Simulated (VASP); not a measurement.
# LiBr (Fm-3m) in VASP: notebook

LiBr is run at these levels: PBEsol; tasks: elastic constants.

Everything below comes from runs of VASP 6.6.1. Logs are shortened: lines on timing, memory, paths and dates and some standing lists are left out, and cuts for length are marked.

## (1) The cell of the first run

It takes space group Fm-3m (No. 225, cubic). The conventional cell has a = 4.928 Å, b = 4.928 Å, c = 4.928 Å, α = 90.00°, β = 90.00°, γ = 90.00°. Within 3.3 Å of Li (site symmetry m-3m) lie 6 Br at 2.46 Å. Within 3.3 Å of Br (site symmetry m-3m) lie 6 Li at 2.46 Å.

## (2) Elastic constants, PBEsol

Contents of INCAR:

```
SYSTEM = LiBr
PREC     = Accurate       ! precision mode
ENCUT    = 750            ! plane-wave cutoff, eV
EDIFF    = 1E-8           ! SCF threshold, eV
ISMEAR   = 0              ! smearing method
SIGMA    = 0.01           ! smearing width, eV
LREAL    = .FALSE.        ! projectors in reciprocal space
LASPH    = .TRUE.         ! aspherical terms in the spheres
NELM     = 120            ! most SCF steps
ALGO     = Normal         ! electronic algorithm
ISIF     = 3              ! what is computed and relaxed
LWAVE    = .FALSE.        ! write WAVECAR
LCHARG   = .FALSE.        ! write CHGCAR
GGA      = PS             ! functional
NBANDS   = 12             ! bands
IBRION   = 6              ! ionic algorithm
NFREE    = 2            
POTIM    = 0.015          ! step
NSW      = 1              ! ionic steps
GGA_COMPAT= .FALSE.
```

Contents of KPOINTS:

```
Automatic mesh
0
G
  8 8 8
  0 0 0
```

Contents of POSCAR:

```
LiBr
1.0
    0.0000000000      2.4638126493      2.4638126493
    2.4638126493      0.0000000000      2.4638126493
    2.4638126493      2.4638126493      0.0000000000
Li Br
1 1
Direct
    0.0000000000      0.0000000000      0.0000000000
    0.5000000000      0.5000000000      0.5000000000
```

Potentials or basis: VASP PAW PBE potentials, release 64 (Li_sv, Br).

The run is started by

```console
$ cat potpaw_PBE.64/Li_sv/POTCAR potpaw_PBE.64/Br/POTCAR > POTCAR
$ mpirun -np 1 vasp_std > vasp.out
```

OUTCAR:

```text
SYSTEM = LiBr
   PREC = Accurate
   ENCUT = 750
   EDIFF = 1E-8
   ISMEAR = 0
   LREAL = .FALSE.
   LASPH = .TRUE.
   NELM = 120
   ISIF = 3
   GGA = PS
   IBRION = 6
   NFREE = 2
   POTIM = 0.015
   NSW = 1

 ion  position               nearest neighbor table
   1  0.000  0.000  0.000-   2 2.46   2 2.46   2 2.46   2 2.46   2 2.46   2 2.46
   2  0.500  0.500  0.500-   1 2.46   1 2.46   1 2.46   1 2.46   1 2.46   1 2.46

  LATTYP: Found a face centered cubic cell.
 ALAT       =     4.9276252986

  Lattice vectors:

 A1 = (   0.0000000000,   2.4638126493,   2.4638126493)
 A2 = (   2.4638126493,   0.0000000000,   2.4638126493)
 A3 = (   2.4638126493,   2.4638126493,   0.0000000000)

Analysis of symmetry for initial positions (statically):
=====================================================================
 Subroutine PRICEL returns:
 Original cell was already a primitive cell.

 Routine SETGRP: Setting up the symmetry group for a
 face centered cubic supercell.

 Subroutine GETGRP returns: Found 48 space group operations
 (whereof 48 operations were pure point group operations)
 out of a pool of 48 trial point group operations.

The static configuration has the point symmetry O_h .

Analysis of symmetry for dynamics (positions and initial velocities):
=====================================================================
 Subroutine PRICEL returns:
 Original cell was already a primitive cell.

 Routine SETGRP: Setting up the symmetry group for a
 face centered cubic supercell.

 Subroutine GETGRP returns: Found 48 space group operations
 (whereof 48 operations were pure point group operations)
 out of a pool of 48 trial point group operations.

The dynamic configuration has the point symmetry O_h .

 Subroutine INISYM returns: Found 48 space group operations
 (whereof 48 operations are pure point group operations),
 and found     1 'primitive' translations

----------------------------------------------------------------------------------------

                                     Primitive cell

  volume of cell :      29.9125

  direct lattice vectors                    reciprocal lattice vectors
     0.000000000  2.463812649  2.463812649    -0.202937508  0.202937508  0.202937508
     2.463812649  0.000000000  2.463812649     0.202937508 -0.202937508  0.202937508
     2.463812649  2.463812649  0.000000000     0.202937508  0.202937508 -0.202937508

  length of vectors
     3.484357264  3.484357264  3.484357264     0.351498075  0.351498075  0.351498075

  position of ions in fractional coordinates (direct lattice)
     0.000000000  0.000000000  0.000000000
     0.500000000  0.500000000  0.500000000

  ion indices of the primitive-cell ions
   primitive index   ion index
                 1           1
                 2           2

----------------------------------------------------------------------------------------

 KPOINTS: Automatic mesh

Automatic generation of k-mesh.
 Grid dimensions read from file:
 generate k-points for:    8    8    8

 Generating k-lattice:

  Cartesian coordinates                     Fractional coordinates (reciprocal lattice)
    -0.025367189  0.025367189  0.025367189     0.125000000  0.000000000  0.000000000
     0.025367189 -0.025367189  0.025367189     0.000000000  0.125000000  0.000000000
     0.025367189  0.025367189 -0.025367189     0.000000000  0.000000000  0.125000000

  Length of vectors
     0.043937259  0.043937259  0.043937259
[... 106 lines left out ...]

  FORCE on cell =-STRESS in cart. coord.  units (eV):
  Direction    XX          YY          ZZ          XY          YZ          ZX
  --------------------------------------------------------------------------------------
  -------------------------------------------------------------------------------------
  Total        2.8056430      2.8056430      2.8056430     -0.0000000     -0.0000000      0.0000000
  in kB      150.2761120    150.2761120    150.2761120     -0.0000000     -0.0000000      0.0000000
  external PRESSURE =     150.2761120 kB  Pullay stress =       0.0000000 kB
[... 89 lines left out ...]
  FREE ENERGIE OF THE ION-ELECTRON SYSTEM (eV)
  ---------------------------------------------------
  free  energy   TOTEN  =        -6.5339256470 eV

  energy  without entropy=       -6.5339256470  energy(sigma->0) =       -6.53392565

 E-fermi :   3.1746     XC(G=0):  -9.9585

 val. band max:        2.9631993944   @ k =   0.0000   0.0000   0.0000
 cond. band min:       8.4786578034   @ k =   0.5000   0.0000   0.0000
 fundamental gap:      5.5154584090
 Fermi energy:         3.1746357903

 k-point     1 :       0.0000    0.0000    0.0000
  band No.  band energies     occupation
      1     -40.5794      2.00000
      2     -11.9562      2.00000
      3       2.9047      2.00000
      4       2.9047      2.00000
      5       2.9632      2.00000
      6       9.4858      0.00000
      7      13.3296      0.00000
      8      13.4746      0.00000
      9      13.4746      0.00000
     10      16.0955      0.00000
     11      16.5016      0.00000
     12      16.5016      0.00000
[... 333 lines left out ...]
      1     -40.5722      2.00000
      2     -10.7533      2.00000
      3      -1.2667      2.00000
      4       0.5927      2.00000
      5       1.8524      2.00000
      6      10.2880      0.00000
      7      11.0385      0.00000
      8      12.7237      0.00000
      9      15.3834      0.00000
     10      17.7267      0.00000
     11      18.9224      0.00000
     12      21.4298      0.00000

 [... further k-points ...]

[... ionic steps 4 to 14 ...]

--------------------------------------- Ionic step       15  -------------------------------------------

 number of electron      10.0000000 magnetization

------------------------ aborting loop because EDIFF is reached ----------------------------------------
[... 67 lines left out ...]
--------------------------------------- Ionic step       17  -------------------------------------------

 number of electron       9.9999999 magnetization

 Free energy of the ion-electron system (eV)
  ---------------------------------------------------
  ext. energy  EPLUGINS =         0.00000000
  ---------------------------------------------------
  free energy    TOTEN  =        -6.57959408 eV

  energy without entropy =       -6.57959408  energy(sigma->0) =       -6.57959408

 E-fermi :   3.1633     XC(G=0): -10.0263

 val. band max:        3.0815116552   @ k =   0.0000  -0.1250   0.1250
 cond. band min:       8.6388923447   @ k =   0.5000   0.0000   0.0000
 fundamental gap:      5.5573806894
 Fermi energy:         3.1633294002

 k-point     1 :       0.0000    0.0000    0.0000
  band No.  band energies     occupation
      1     -40.4354      2.00000
      2     -11.8889      2.00000
      3       3.0785      2.00000
      4       3.0789      2.00000
      5       3.0789      2.00000
      6       9.7518      0.00000
      7      13.5747      0.00000
      8      13.5747      0.00000
      9      13.5761      0.00000
     10      16.5681      0.00000
     11      16.5731      0.00000
     12      16.5731      0.00000
[... 374 lines left out ...]
  FREE ENERGIE OF THE ION-ELECTRON SYSTEM (eV)
  ---------------------------------------------------
  free  energy   TOTEN  =        -6.5795940767 eV

  energy  without entropy=       -6.5795940767  energy(sigma->0) =       -6.57959408

 INTERNAL STRAIN TENSORS FROM STRAINED CELLS
 ============================================

 INTERNAL STRAIN TENSOR FOR ION    1 for displacements in x,y,z  (eV/Angst):
          X           Y           Z          XY          YZ          ZX
  --------------------------------------------------------------------------------
  x    -0.00000     0.00000     0.00000    -0.00000     0.00000     0.00000
  y     0.00000     0.00000    -0.00000    -0.00000    -0.00000    -0.00000
  z    -0.00000     0.00000    -0.00000    -0.00000     0.00000    -0.00000

 INTERNAL STRAIN TENSORS FROM DISPLACED ATOMS
 ============================================

 INTERNAL STRAIN TENSOR FOR ION    1 for displacements in x,y,z  (eV/Angst):
          X           Y           Z          XY          YZ          ZX
  --------------------------------------------------------------------------------
  x     0.00000     0.00000     0.00000     0.00000     0.00000     0.00000
  y     0.00000     0.00000     0.00000     0.00000     0.00000     0.00000
  z     0.00000     0.00000     0.00000     0.00000     0.00000     0.00000

 INTERNAL STRAIN TENSOR FOR ION    2 for displacements in x,y,z  (eV/Angst):
          X           Y           Z          XY          YZ          ZX
  --------------------------------------------------------------------------------
  x     0.00000     0.00000     0.00000     0.00000     0.00000     0.00000
  y     0.00000     0.00000     0.00000     0.00000     0.00000     0.00000
  z     0.00000     0.00000     0.00000     0.00000     0.00000     0.00000

 Eigenvectors and eigenvalues of the dynamical matrix
 ----------------------------------------------------

   1 f  =   10.553107 THz    66.307129 2PiTHz  352.013772 cm-1    43.644126 meV
             X         Y         Z           dx          dy          dz
      0.000000  0.000000  0.000000     0.000000    0.958784    0.000000
      2.463813  2.463813  2.463813     0.000000   -0.284137    0.000000
[... 21 lines left out ...]
   6 f/i=    0.001538 THz     0.009665 2PiTHz    0.051311 cm-1     0.006362 meV
             X         Y         Z           dx          dy          dz
      0.000000  0.000000  0.000000     0.000000    0.000000   -0.284137
      2.463813  2.463813  2.463813     0.000000    0.000000   -0.958784

--------------------------------------------------------------------------------------------------------

 ELASTIC MODULI CONTR FROM IONIC RELAXATION (kBar)
 Direction    XX          YY          ZZ          XY          YZ          ZX
 --------------------------------------------------------------------------------
 XX           0.0000      0.0000      0.0000      0.0000      0.0000      0.0000
 YY           0.0000      0.0000      0.0000      0.0000      0.0000      0.0000
 ZZ           0.0000      0.0000      0.0000      0.0000      0.0000      0.0000
 XY           0.0000      0.0000      0.0000      0.0000      0.0000      0.0000
 YZ           0.0000      0.0000      0.0000      0.0000      0.0000      0.0000
 ZX           0.0000      0.0000      0.0000      0.0000      0.0000      0.0000
 --------------------------------------------------------------------------------

 TOTAL ELASTIC MODULI (kBar)
 Direction    XX          YY          ZZ          XY          YZ          ZX
 --------------------------------------------------------------------------------
 XX        1632.0405    268.4962    268.4962     -0.0000      0.0000      0.0000
 YY         268.4962   1632.0405    268.4962      0.0000      0.0000     -0.0000
 ZZ         268.4962    268.4962   1632.0405      0.0000     -0.0000      0.0000
 XY          -0.0000      0.0000      0.0000    360.4910      0.0000     -0.0000
 YZ           0.0000      0.0000     -0.0000      0.0000    360.4910     -0.0000
 ZX           0.0000     -0.0000      0.0000     -0.0000     -0.0000    360.4910
 --------------------------------------------------------------------------------
```

Wall time 4.4 min (1 thread of Intel Xeon Platinum 8488C (Sapphire Rapids), shared host); peak memory 0.31 GiB.

Results:

- Elastic constants C11, C12, C44: 178, 42, 36 GPa
- Voigt bulk modulus: 87 GPa
- Highest phonon frequency at Γ, LO-TO splitting left out: 352 cm⁻¹

Phonon frequencies in cm⁻¹ (negative: imaginary):
| q point | frequencies |
| --- | --- |
| (0.000, 0.000, 0.000) | 0 0 0 352 352 352 |

Elastic tensor in Voigt notation (GPa, in the Cartesian axes of the cell as first typed):
```
178  42  42   0   0   0
 42 178  42   0   0   0
 42  42 178   0   0   0
  0   0   0  36   0   0
  0   0   0   0  36   0
  0   0   0   0   0  36
```

Clamped-ion elastic tensor (GPa):
```
178  42  42   0   0   0
 42 178  42   0   0   0
 42  42 178   0   0   0
  0   0   0  36   0   0
  0   0   0   0  36   0
  0   0   0   0   0  36
```

Note on the elastic constants: the cell is under a pressure of 15.0 GPa, the mean of the first three numbers on the first "in kB" line of OUTCAR. By convention, VASP's IBRION = 6 tables give the curvature of the energy in logarithmic strain, while the moduli and stability follow from the slopes of stress against strain. In a stressed cell the two differ by the pressure in the nine constants of the upper-left block (C11, C12, …, C33). So 15.0 GPa was added to those nine, and the others, such as C44, are unchanged. That makes C11 178 GPa in place of 163, and the Voigt bulk modulus 87 GPa in place of 72. The table in the OUTCAR excerpt is as VASP printed it.

Caveat: the cell is under stress, which shifts elastic constants; the PAW data sets were made with another functional, which shifts forces and pressure a little.

(Continued in part 2 of 2.)
